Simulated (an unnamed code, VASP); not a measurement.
One calculation of SbAs, two programs

Contents of INCAR:

```
SYSTEM = SbAs
ALGO = Normal
DIPOL = 0.5 0.5 0.256
EDIFF = 1E-6
ENCUT = 400
GGA = PE
GGA_COMPAT = .FALSE.
IDIPOL = 3
ISIF = 2
ISMEAR = 0
IVDW = 12
LASPH = .TRUE.
LCHARG = .TRUE.
LDIPOL = .TRUE.
LELF = .TRUE.
LREAL = .FALSE.
LVACPOTAV = .TRUE.
LVHAR = .TRUE.
LWAVE = .FALSE.
NBANDS = 12
NELM = 120
NELMDL = -8
PREC = Accurate
SIGMA = 0.05
```

Contents of KPOINTS:

```
k-points
0
G
  9 9 1
  0 0 0
```

POSCAR

```
SbAs
1.0
    3.8235738405      0.0000000000      0.0000000000
   -1.9117869203      3.3113120791      0.0000000000
    0.0000000000      0.0000000000     20.5389611575
As Sb
1 1
Direct
    0.3333333333      0.6666666667      0.2930761947
    0.6666666667      0.3333333333      0.2190957939
```

Input for the unnamed code:

```yaml
crystal:
  lattice:
    - [3.8235738405, 0.0, 0.0]
    - [-1.9117869203, 3.3113120791, 0.0]
    - [0.0, 0.0, 20.5389611575]
  atoms:
    - { symbol: As, position: [0.3333333333, 0.6666666667, 0.2930761947] }
    - { symbol: Sb, position: [0.6666666667, 0.3333333333, 0.2190957939] }
basis:
  ecutwfc: 420
kpoints:
  mp_grid: { grid: [9, 9, 1] }
hamiltonian:
  xc: pbe
  dispersion: d3bj
scf:
  occupations: { method: gaussian, width: 0.05 }
output:
  forces: true
  eigenvalues: true
efield:
  axis: 3
  dipole_correction: true
  ramp_width: 0.04
```

Alike in both runs: task single point; functional PBE; dispersion D3(BJ); k mesh 9 × 9 × 1; occupations gaussian, width 0.05 eV; no spin polarisation.

```csv
,VASP,unnamed code
version,VASP 6.6.1,unnamed code
potentials or method,"VASP PAW PBE potentials, release 64 (As, Sb), cutoff 400 eV","scalar-relativistic, plane waves, PAW"
valence electrons in the cell,10,30
```

The unnamed code gave:

* gap on the k mesh at the Fermi level (eV): 1.40
* least direct gap on the mesh (eV): 1.82
* rms of the force components (eV/Å): 0.000

Estimate VASP's values.

gap on the k mesh at the Fermi level (eV): 1.41; least direct gap on the mesh (eV): 1.80; rms of the force components (eV/Å): 0.049.

Atom by atom the forces differ by 0.049 eV/Å (rms over components). VASP's potentials hold 10 valence electrons a cell and the unnamed code's 30, so a difference there can come from the potentials and not from the codes.

Spin-orbit coupling is off throughout.

Time and hardware:

- unnamed code: 6.2 s of wall time on 1 thread of an Intel Xeon Platinum 8175M (Skylake/Cascade Lake), started by `dft run input.yaml --threads 1 --pin off --max-ram 3072MiB --backend cpu --events-out ev --progress --plain --runs-dir out`.

Each time is that of a single run on a host shared with other jobs, which can slow it. A time includes anything else that the run computed. The unnamed code was a development build.
